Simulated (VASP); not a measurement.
# Cs4La3B (Im-3m) in VASP: a series of runs

The runs below take Cs4La3B through single point, relaxation of cell and atoms, with PBE.

All numbers are computed with VASP 6.6.1; they aren't measurements. Logs are shortened: lines on timing, memory, paths and dates and some standing lists are left out, and cuts for length are marked.

### 1 The cell of the first run

It takes space group Im-3m (No. 229, cubic). The conventional cell has a = 8.822 Å, b = 8.822 Å, c = 8.822 Å, α = 90.00°, β = 90.00°, γ = 90.00°. Cs (site symmetry -3m) has 6 La at 3.82 Å and 2 B at 3.82 Å and 6 Cs at 4.41 Å within 5.0 Å. Within 5.0 Å of La (site symmetry 4/mmm) lie 8 Cs at 3.82 Å and 4 La at 4.41 Å and 2 B at 4.41 Å. B (site symmetry m-3m) has 8 Cs at 3.82 Å and 6 La at 4.41 Å within 5.0 Å.

The cell was generated, and may not be a known phase.

### 2 Single point, PBE

Input file INCAR:

```
SYSTEM = Cs4La3B
ALGO = Normal ; EDIFF = 1E-6
ENCUT = 520 ; GGA = PE
ISIF = 2 ; ISMEAR = 0
LASPH = .True. ; LCHARG = .False.
LREAL = .False. ; LWAVE = .False.
NBANDS = 46 ; NELM = 100
PREC = Accurate ; SIGMA = 0.2
```

Input file KPOINTS:

```
k-points
0
Gamma
  3 3 3
  0 0 0
```

Input file POSCAR:

```
Cs4La3B
1.0
   -4.4109647500      4.4109647500      4.4109647500
    4.4109647500     -4.4109647500      4.4109647500
    4.4109647500      4.4109647500     -4.4109647500
Cs La B
4 3 1
Direct
    0.5000000000      0.5000000000      0.5000000000
    0.0000000000      0.0000000000      0.5000000000
    0.0000000000      0.5000000000      0.0000000000
    0.5000000000      0.0000000000      0.0000000000
    0.0000000000      0.5000000000      0.5000000000
    0.5000000000      0.0000000000      0.5000000000
    0.5000000000      0.5000000000      0.0000000000
    0.0000000000      0.0000000000      0.0000000000
```

Potentials or basis: VASP PAW PBE potentials, release 64 (Cs_sv, La, B).

Command:

```
cat potpaw_PBE.64/Cs_sv/POTCAR potpaw_PBE.64/La/POTCAR potpaw_PBE.64/B/POTCAR > POTCAR
mpirun -np 1 vasp_std > vasp.out
```

OUTCAR:

```text
SYSTEM = Cs4La3B
   EDIFF = 1E-6
   ENCUT = 520
   GGA = PE
   ISIF = 2
   ISMEAR = 0
   LASPH = .True.
   LREAL = .False.
   NELM = 100
   PREC = Accurate

 ion  position               nearest neighbor table
   1  0.500  0.500  0.500-
   2  0.000  0.000  0.500-
   3  0.000  0.500  0.000-
   4  0.500  0.000  0.000-
   5  0.000  0.500  0.500-
   6  0.500  0.000  0.500-
   7  0.500  0.500  0.000-
   8  0.000  0.000  0.000-

  LATTYP: Found a body centered cubic cell.
 ALAT       =     8.8219295000

  Lattice vectors:

 A1 = (  -4.4109647500,   4.4109647500,   4.4109647500)
 A2 = (   4.4109647500,  -4.4109647500,   4.4109647500)
 A3 = (   4.4109647500,   4.4109647500,  -4.4109647500)

Analysis of symmetry for initial positions (statically):
=====================================================================
 Subroutine PRICEL returns:
 Original cell was already a primitive cell.

 Routine SETGRP: Setting up the symmetry group for a
 body centered cubic supercell.

 Subroutine GETGRP returns: Found 48 space group operations
 (whereof 48 operations were pure point group operations)
 out of a pool of 48 trial point group operations.

The static configuration has the point symmetry O_h .

Analysis of symmetry for dynamics (positions and initial velocities):
=====================================================================
 Subroutine PRICEL returns:
 Original cell was already a primitive cell.

 Routine SETGRP: Setting up the symmetry group for a
 body centered cubic supercell.

 Subroutine GETGRP returns: Found 48 space group operations
 (whereof 48 operations were pure point group operations)
 out of a pool of 48 trial point group operations.

The dynamic configuration has the point symmetry O_h .

 Subroutine INISYM returns: Found 48 space group operations
 (whereof 48 operations are pure point group operations),
 and found     1 'primitive' translations

----------------------------------------------------------------------------------------

                                     Primitive cell

  volume of cell :     343.2897

[... 78 lines left out ...]
   NELM   =    100;   NELMIN=  2; NELMDL= -5     # of ELM steps
   EDIFF  = 0.1E-05   stopping-criterion for ELM
   LREAL  =      F    real-space projection
   EDIFFG = 0.1E-04   stopping-criterion for IOM
   NSW    =      0    number of steps for IOM
   IBRION =     -1    ionic relax: 0-MD 1-quasi-New 2-CG
   NFREE  =      0    steps in history (QN), initial steepest desc. (CG)
   ISIF   =      2    stress and relaxation
   ISYM   =      2    0-nonsym 1-usesym 2-fastsym
   POTIM  = 0.5000    time-step for ionic-motion
   TEBEG  =    0.0;   TEEND  =   0.0 temperature during run
   PSTRESS=    0.0 pullay stress
   NELECT =      72.0000    total number of electrons
   NUPDOWN=      -1.0000    fix difference up-down
   EMIN   =  10.00;   EMAX   =-10.00  energy-range for DOS
   EFERMI =   0.00;   METHOD = LEGACY
   ISMEAR =     0;   SIGMA  =   0.20  broadening in eV -4-tet -1-fermi 0-gaus
   EFERMI_NEDOS =   21; number of points for ismear=-14 and -15
   IALGO  =     38    algorithm
   IMIX   =      4    mixing-type and parameters
     AMIX     =   0.40;   BMIX     =  1.00
     AMIX_MAG =   1.60;   BMIX_MAG =  1.00
  volume/ion in A,a.u.               =      42.91       289.58
  Fermi-wavevector in a.u.,A,eV,Ry     =   0.972670  1.838079 12.872288  0.946086
  Thomas-Fermi vector in A             =   2.102987
   LORBIT       =      0    0 simple, 1 ext, 2 COOP (PROOUT), +10 PAW based schemes
   GGA     = PE    functional components
   LHFCALC =     F    Hartree Fock is set to
   AEXX    =    0.0000 exact exchange contribution
   IVDW    =     0    specifies the selected vdW correction
   LEPSILON=     F    determine dielectric tensor
   LRPA    =     F    only Hartree local field effects (RPA)
 non-spin polarized calculation
 Gauss-broadening in eV      SIGMA  =   0.20
  energy-cutoff  :      520.00
  volume of cell :      343.29
 maximum number of plane-waves:      9259
 NGX is ok and might be reduce to    60

 number of electron      72.0000006 magnetization

 Free energy of the ion-electron system (eV)
  ---------------------------------------------------
  ext. energy  EPLUGINS =         0.00000000
  ---------------------------------------------------
  free energy    TOTEN  =       -14.91611182 eV

  energy without entropy =      -14.71958147  energy(sigma->0) =      -14.81784665

 E-fermi :   4.1737     XC(G=0):  -8.4816

 val. band max:        4.1299291621   @ k =   0.3333   0.0000   0.0000
 cond. band min:       4.2797528541   @ k =  -0.3333   0.3333   0.3333
 fundamental gap:      0.1498236920
 Fermi energy:         4.1737337966

 k-point     1 :       0.0000    0.0000    0.0000
  band No.  band energies     occupation
      1     -29.6380      2.00000
      2     -29.6248      2.00000
      3     -29.6248      2.00000
      4     -18.5558      2.00000
      5     -18.4870      2.00000
      6     -18.4870      2.00000
[... 185 lines left out ...]
     45       4.9412      0.00000
     46       4.9779      0.00000

------------------------ aborting loop because EDIFF is reached ----------------------------------------

  FORCE on cell =-STRESS in cart. coord.  units (eV):
  Direction    XX          YY          ZZ          XY          YZ          ZX
  --------------------------------------------------------------------------------------
  -------------------------------------------------------------------------------------
  Total        1.0661655      1.0661655      1.0661655      0.0000000      0.0000000      0.0000000
  in kB        4.9759321      4.9759321      4.9759321      0.0000000      0.0000000      0.0000000
  external PRESSURE =       4.9759321 kB  Pullay stress =       0.0000000 kB

 VOLUME and BASIS-vectors are now :
 -----------------------------------------------------------------------------
  energy-cutoff  :      520.00
  volume of cell :      343.29
      direct lattice vectors                 reciprocal lattice vectors
    -4.410964750  4.410964750  4.410964750     0.000000000  0.113353887  0.113353887
     4.410964750 -4.410964750  4.410964750     0.113353887  0.000000000  0.113353887
     4.410964750  4.410964750 -4.410964750     0.113353887  0.113353887  0.000000000

 POSITION                                       TOTAL-FORCE (eV/Angst)
 -----------------------------------------------------------------------------------
      2.20548      2.20548      2.20548         0.000000     -0.000000     -0.000000
      2.20548      2.20548     -2.20548        -0.000000      0.000000     -0.000000
      2.20548     -2.20548      2.20548        -0.000000     -0.000000     -0.000000
     -2.20548      2.20548      2.20548         0.000000      0.000000     -0.000000
      4.41096      0.00000      0.00000        -0.000000     -0.000000      0.000000
      0.00000      4.41096      0.00000        -0.000000      0.000000     -0.000000
      0.00000      0.00000      4.41096         0.000000      0.000000      0.000000
      0.00000      0.00000      0.00000         0.000000      0.000000     -0.000000
 -----------------------------------------------------------------------------------
    total drift:                               -0.000000     -0.000000      0.000000

  FREE ENERGIE OF THE ION-ELECTRON SYSTEM (eV)
  ---------------------------------------------------
  free  energy   TOTEN  =       -14.9161118239 eV

  energy  without entropy=      -14.7195814725  energy(sigma->0) =      -14.81784665
```

OSZICAR:

```text
N       E                     dE             d eps       ncg     rms          rms(c)
DAV:   1     0.898560546756E+03    0.89856E+03   -0.25877E+04   368   0.175E+03
DAV:   2     0.239894796181E+03   -0.65867E+03   -0.63052E+03   462   0.347E+02
DAV:   3     0.196148552244E+02   -0.22028E+03   -0.21764E+03   520   0.213E+02
DAV:   4    -0.822695174836E+01   -0.27842E+02   -0.26775E+02   638   0.837E+01
DAV:   5    -0.138219780037E+02   -0.55950E+01   -0.52803E+01   672   0.306E+01    0.538E+00
DAV:   6    -0.152027497397E+02   -0.13808E+01   -0.44104E+01   672   0.287E+01    0.510E+00
DAV:   7    -0.150962822573E+02    0.10647E+00   -0.47752E+00   680   0.943E+00    0.311E+00
DAV:   8    -0.149570968377E+02    0.13919E+00   -0.10716E+00   648   0.454E+00    0.157E+00
DAV:   9    -0.149264558166E+02    0.30641E-01   -0.82683E-01   664   0.355E+00    0.686E-01
DAV:  10    -0.149149676454E+02    0.11488E-01   -0.15028E-01   680   0.195E+00    0.261E-01
DAV:  11    -0.149162378304E+02   -0.12702E-02   -0.32049E-02   712   0.734E-01    0.112E-01
DAV:  12    -0.149160123353E+02    0.22550E-03   -0.52919E-03   664   0.332E-01    0.303E-02
DAV:  13    -0.149161121529E+02   -0.99818E-04   -0.59511E-04   712   0.116E-01    0.220E-02
DAV:  14    -0.149161121100E+02    0.42821E-07   -0.92381E-05   600   0.479E-02    0.101E-02
DAV:  15    -0.149161118954E+02    0.21465E-06   -0.41437E-05   608   0.304E-02    0.310E-03
DAV:  16    -0.149161118239E+02    0.71443E-07   -0.64512E-06   424   0.138E-02
   1 F= -.14916112E+02 E0= -.14817847E+02  d E =-.196530E+00
```

stdout:

```text
POSCAR found type information on POSCAR CsLaB
 POSCAR found :  3 types and       8 ions
 scaLAPACK will be used
 LDA part: xc-table for (Slater+PW92), standard interpolation
 POSCAR, INCAR and KPOINTS ok, starting setup
 FFT: planning ... GRIDC
 FFT: planning ... GRID_SOFT
 FFT: planning ... GRID
 WAVECAR not read
 entering main loop
```

It took 3.3 min on 1 thread of Intel Xeon 6975P-C (Granite Rapids), shared host; peak memory 0.52 GiB.

Results:

| Quantity | Value |
| --- | --- |
| Free energy | -14.9161 eV |
| Pressure | 0.5 GPa |
| Band gap on the k mesh | zero (bands 36 and 37 overlap by 0.30 eV) |

Levels at points of the mesh, in eV from the Fermi level:
```tsv
k point	band 34	band 35	band 36	band 37	band 38	band 39
(0.00, 0.00, 0.00)	-0.69	-0.69	-0.20	-0.20	0.33	0.33
```

Caveat: spin-orbit coupling is left out, which moves the levels of the heavy elements.

### 3 Relaxation of cell and atoms, PBE

Input file INCAR:

```
SYSTEM = Cs4La3B
PREC = Accurate
ENCUT = 600
EDIFF = 1E-6
ISMEAR = 0
SIGMA = 0.2
LREAL = .False.
LASPH = .True.
NELM = 100
ALGO = Normal
ISIF = 3
LWAVE = .False.
LCHARG = .False.
GGA = PE
IBRION = 2
NSW = 36
EDIFFG = -0.08
```

Input file KPOINTS:

```
regular mesh
0
Gamma
  3 3 3
  0 0 0
```

POSCAR is that of step 2.

Potentials or basis: VASP PAW PBE potentials, release 64 (Cs_sv, La, B).

Command:

```
cat potpaw_PBE.64/Cs_sv/POTCAR potpaw_PBE.64/La/POTCAR potpaw_PBE.64/B/POTCAR > POTCAR
mpirun -np 1 vasp_std > vasp.out
```

Run time: 14 min. Hardware: 1 thread of Intel Xeon 6975P-C (Granite Rapids), shared host; peak memory 0.63 GiB.

It converged, with:

| Item | Value |
| --- | --- |
| Free energy | -14.9502 eV |
| Relaxed volume | 46.08 Å³/atom |
| Relaxed cell | a = 7.823 Å, b = 7.823 Å, c = 7.823 Å, α = 109.47°, β = 109.47°, γ = 109.47° |
| Space group after relaxing (to 0.1 Å) | Im-3m (No. 229) |
| Energy gained by relaxing | 4.0 meV/atom |
| Ionic steps | 3 |
| Pressure after relaxing | -0.1 GPa |
| Band gap on the k mesh | zero (bands 36 and 37 overlap by 0.19 eV) |

Step by step:
```
step  energy change (eV)  largest force (eV/Å)  pressure (GPa)  volume (Å³)
   1              0.0000                0.0000            0.51       343.29
   2             -0.0176                0.0000            0.33       350.05
   3             -0.0320                0.0000           -0.07       368.62
```

Final structure:
```xyz
8
Lattice="-4.5169 4.5169 4.5169 4.5169 -4.5169 4.5169 4.5169 4.5169 -4.5169" Properties=species:S:1:pos:R:3 pbc="T T T"
Cs    2.2584    2.2584    2.2584
Cs    2.2584    2.2584   -2.2584
Cs    2.2584   -2.2584    2.2584
Cs   -2.2584    2.2584    2.2584
La    4.5169    0.0000    0.0000
La    0.0000    4.5169    0.0000
La    0.0000    0.0000    4.5169
B     0.0000    0.0000    0.0000
```

Levels at points of the mesh, in eV from the Fermi level:
| k point | band 33 | band 34 | band 35 | band 36 | band 37 | band 38 | band 39 | band 40 |
| --- | --- | --- | --- | --- | --- | --- | --- | --- |
| (0.00, 0.00, 0.00) | -0.62 | -0.62 | -0.62 | -0.14 | -0.14 | 0.37 | 0.37 | 0.37 |

Caveat: spin-orbit coupling is left out, which moves the levels of the heavy elements.

The gap in the log of VASP goes by the Fermi energy; the results here count the filled bands.